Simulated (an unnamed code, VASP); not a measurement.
## HgSe in VASP and in the unnamed code

File INCAR:

```
SYSTEM = HgSe
PREC = Accurate
ENCUT = 500
EDIFF = 1E-6
ISMEAR = 1
SIGMA = 0.1
LREAL = .FALSE.
LASPH = .TRUE.
NELM = 120
ALGO = Normal
ISIF = 2
LWAVE = .FALSE.
LCHARG = .FALSE.
GGA = LIBXC
LIBXC1 = GGA_X_PBE
LIBXC2 = LDA_C_PW
NBANDS = 16
GGA_COMPAT = .FALSE.
```

The input KPOINTS:

```
Automatic mesh
0
G
  8 8 8
  0 0 0
```

The input POSCAR:

```
HgSe
1.0
    4.2977950161      0.0000000000      0.0000000000
    2.1488975081      3.7219996642      0.0000000000
    2.1488975081      1.2406665547      3.5091349362
Hg Se
1 1
Direct
    0.0000000000      0.0000000000      0.0000000000
    0.7500000000      0.7500000000      0.7500000000
```

The input input.yaml:

```yaml
crystal:
  lattice: { a: 4.2977950161, b: 4.2977950161, c: 4.2977950161, alpha: 60.0, beta: 60.0, gamma: 60.0 }
  atoms:
    - { symbol: Hg, position: [0.0, 0.0, 0.0] }
    - { symbol: Se, position: [0.75, 0.75, 0.75] }
kpoints:
  mp_grid: { grid: [8, 8, 8] }
scf:
  occupations: { method: cold, width: 0.1 }
hamiltonian:
  xc: { exchange: pbe, correlation: lda }
  pseudopotentials: { kind: all_electron, lapw: { basis_error: 0.0005 } }
output:
  forces: true
  stress: true
  eigenvalues: true
  populations: true
```

Alike in both runs: functional pbe exchange, lda correlation; k mesh 8 × 8 × 8; no spin polarisation.

|  | VASP | unnamed code |
| --- | --- | --- |
| version | VASP 6.6.1 | unnamed code |
| potentials or method | VASP PAW PBE potentials, release 64 (Hg, Se), cutoff 500 eV | all-electron LAPW, scalar-relativistic |
| occupations | methfessel-paxton of order 1, width 0.1 eV | cold, width 0.1 eV |
| task | single point | atomic charges |

```tsv
	VASP	unnamed code	unnamed code less VASP
gap on the k mesh at the Fermi level (eV)	none	none	-
pressure (GPa)	10.8	10.5	-0.28
```

VASP's potentials were made for PBE, not for pbe exchange, lda correlation. A gap of «none» marks a metal or a gap that the smearing closes. The unnamed code ran all-electron here, and VASP with PAW potentials.

Neither program's run includes spin-orbit coupling.

How long it took:

|  | VASP | unnamed code |
| --- | --- | --- |
| wall time | not given | 16 s |
| run on | 1 core | 1 thread |
| processor | Intel Xeon 8259CL | Intel Xeon 6975P-C (Granite Rapids) |
| launch command | `mpirun -np 1 vasp_std > vasp.out` | `dft run input.yaml --threads 1 --pin off --max-ram 2560MiB --backend cpu --events-out ev --progress --plain --runs-dir out` |

Each time is that of a single run on a shared host, so it is rough. A run may also have computed things that aren't shown. The unnamed code was a development build. These times show the scale of the cost.
